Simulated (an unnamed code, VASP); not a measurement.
# CuF3 in VASP and in the unnamed code

Contents of INCAR:

```
PREC = Accurate ; ENCUT = 520
EDIFF = 1E-7 ; ISMEAR = -1
SIGMA = 0.1 ; LREAL = F
LASPH = T ; NELM = 200
ALGO = Normal ; ISIF = 2
LWAVE = F ; LCHARG = F
ISPIN = 2 ; MAGMOM = 2 0 0 0
LORBIT = 11 ; LMAXMIX = 4
LDAU = T ; LDAUTYPE = 2
LDAUL = 2 -1 ; LDAUU = 4.96 0
LDAUJ = 0 0 ; LDAUPRINT = 1
GGA = PE ; IBRION = 2
NSW = 80 ; EDIFFG = -0.03
GGA_COMPAT = F ; NELMIN = 4
```

File KPOINTS:

```
Automatic mesh
0
Gamma
  6 6 6
```

The input POSCAR:

```
CuF3
1.0
    3.7528730300      0.0000000000      0.0000000000
    0.0000000000      3.7528730300      0.0000000000
    0.0000000000      0.0000000000      3.7528730300
Cu F
1 3
Direct
    0.0000000000      0.0000000000      0.0000000000
    0.5000000000      0.0000000000      0.0000000000
    0.0000000000      0.5000000000      0.0000000000
    0.0000000000      0.0000000000      0.5000000000
```

Input for the unnamed code:

```yaml
crystal:
  lattice:
    - [3.75287303, 0.0, 0.0]
    - [0.0, 3.75287303, 0.0]
    - [0.0, 0.0, 3.75287303]
  atoms:
    - { symbol: Cu, position: [0.0, 0.0, 0.0], spin: 2.0 }
    - { symbol: F, position: [0.5, 0.0, 0.0] }
    - { symbol: F, position: [0.0, 0.5, 0.0] }
    - { symbol: F, position: [0.0, 0.0, 0.5] }
kpoints:
  mp_grid: { grid: [6, 6, 6], shift: [0, 0, 0] }
magnetization:
  spin_polarized: true
scf:
  occupations: { method: fermi_dirac }
  lower_state_search: "off"
hamiltonian:
  pseudopotentials: { kind: paw }
  xc: pbe
  hubbard:
    projectors: all-electron-ortho-atomic
    sites: [{ species: Cu, l: d, u_eff: 4.96 }]
basis:
  ecutwfc: 420
  fft_grid_basis: typed
relax:
  max_steps: 60
  f_tol: 0.03
output:
  forces: true
  stress: true
  eigenvalues: true
  bader: true
  populations: true
  elf: true
  write_potential: true
  volumetric_format: npy
  dos:
    e_range: [-12, 8]
    de: 0.05
    projected: { site_lists: { Cu: [Cu], F: [F] } }
checkpoint:
  read: saved_state
```

Alike in both runs: task relaxation of the atoms; functional PBE; k mesh 6 × 6 × 6; collinear spin; Hubbard terms Cu d U = 4.96 eV.

|  | VASP | unnamed code |
| --- | --- | --- |
| version | VASP 6.6.1 | unnamed code |
| potentials or method | VASP PAW PBE potentials, release 64 (Cu, F), cutoff 520 eV | PAW plane waves |
| occupations | fermi-dirac, width 0.1 eV | fermi-dirac |
| valence electrons in the cell | 32 | 40 |

VASP gave:

* net moment per atom (μB): 0.35
* size of the moment on the site where the two differ most (μB): 0.96

Task: Estimate the unnamed code's values.

Result: net moment per atom (μB): 0.18; size of the moment on the site where the two differ most (μB): 0.50.

The net moments are unlike, so the other rows may belong to different states. Site moments also hang on the region over which each program counts them. The programs project onto different local orbitals, so the same U acts differently, and such runs can settle in different states. VASP's potentials hold 32 valence electrons a cell and the unnamed code's 40, so a difference there can come from the potentials and not from the codes. The unnamed code's warnings: filled band counts differ across k points, stress scf threshold loose.

Noted on VASP's run: the relaxation stopped at its first step, so nothing moved.

Cost of the runs:

|  | VASP | unnamed code |
| --- | --- | --- |
| wall time | not given | 23 s |
| run on | 1 core | 2 threads |
| processor | Intel Xeon 8259CL | Intel Xeon Platinum 8488C (Sapphire Rapids) |
| launch command | `mpirun -np 1 vasp_std > vasp.out` | `dft run input.yaml --threads 2 --pin off --max-ram 4096MiB --backend cpu --events-out ev --progress --plain --runs-dir out` |

Each time is that of a single run on a host shared with other jobs, which can slow it. The unnamed code's time covers its whole relaxation. The unnamed code was a development build.
